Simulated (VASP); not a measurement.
Wanted: the native input for a VASP 6.6.1 run.

- Task: single point
- Functional: PBE
- Potentials or basis: VASP PAW PBE potentials, release 64 (Si, B, Br)
- Cutoff: 500 eV
- k mesh: 6 × 6 × 6
- Occupations: gaussian, width 0.1 eV
- Spin: no spin polarisation
- Dipole correction: no
- Further INCAR settings: ALGO = Normal; EDIFF = 1e-06; NBANDS = 14

The structure of SiBBr lies in POSCAR:

```
SiBBr
1.0
    1.7702923000      1.0220787400      4.3170337600
   -1.7702923000      1.0220787400      4.3170337600
    0.0000000000     -2.0441574700      4.3170337600
Si B Br
1 1 1
Direct
    0.0000000000      0.0000000000      0.0000000000
    0.5163071300      0.5163071300      0.5163071300
    0.7792715800      0.7792715800      0.7792715800
```

These files were run (other wordings do the same):

INCAR

```
ALGO = Normal
EDIFF = 1E-6
ENCUT = 500
GGA = PE
GGA_COMPAT = False
ISIF = 2
ISMEAR = 0
LASPH = True
LCHARG = False
LREAL = False
LWAVE = False
NBANDS = 14
NELM = 120
PREC = Accurate
SIGMA = 0.1
```

KPOINTS

```
k-points
0
Gamma
  6 6 6
```

Potentials or basis: VASP PAW PBE potentials, release 64 (Si, B, Br).

Command:

```console
$ cat potpaw_PBE.64/Si/POTCAR potpaw_PBE.64/B/POTCAR potpaw_PBE.64/Br/POTCAR > POTCAR
$ mpirun -np 1 vasp_std > vasp.out
```

It gave:

The pressure is 15.0 GPa and the largest force is 2.695 eV/Å. The band gap on the k mesh is zero (band 7 reaches 7.56 eV, above the bottom of band 8 at 6.90 eV).

Caveat: forces of over 1 eV/Å act on the atoms, so gaps and moduli don't describe the material at rest.

Run time: 53 s on 1 thread of Intel Xeon 8259CL, with other jobs on the host, peak memory 0.21 GiB.
